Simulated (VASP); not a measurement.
MgSe: single point with r2SCAN

The system is MgSe.

```xyz
2
Lattice="0.0000 3.0030 3.0030 3.0030 0.0000 3.0030 3.0030 3.0030 0.0000" Properties=species:S:1:pos:R:3 pbc="T T T"
Mg    0.0000    0.0000    0.0000
Se    1.5015    1.5015    1.5015
```

This cell differs from its parent crystal: volume changed by +3%.

- Program: VASP 6.6.1
- Task: single point
- Functional: r2SCAN
- Potentials or basis: VASP PAW PBE potentials, release 64 (Mg, Se)
- Cutoff: 660 eV
- k mesh: 6 × 6 × 6
- Occupations: gaussian, width 0.01 eV
- Spin: no spin polarisation

- Pressure: -1.6 GPa
- Band gap on the k mesh: 3.18 eV, direct

Levels at points of the mesh, in eV from the valence-band top:
```tsv
k point	band 2	band 3	band 4	band 5	band 6	band 7
(0.00, 0.00, 0.00)	0.00	0.00	0.00	3.18	7.69	7.69
(0.50, 0.00, 0.00)	-3.10	-0.36	-0.36	4.80	7.48	7.48
(0.50, 0.50, 0.00)	-2.84	-1.08	-1.08	3.91	5.46	11.35
```

Run time: 53 s on 1 thread of AMD EPYC 9R45 96-Core Processor (Zen 5), on a shared host, peak memory 0.19 GiB.

Caveat: the PAW data sets were made with another functional, which shifts forces and pressure a little.
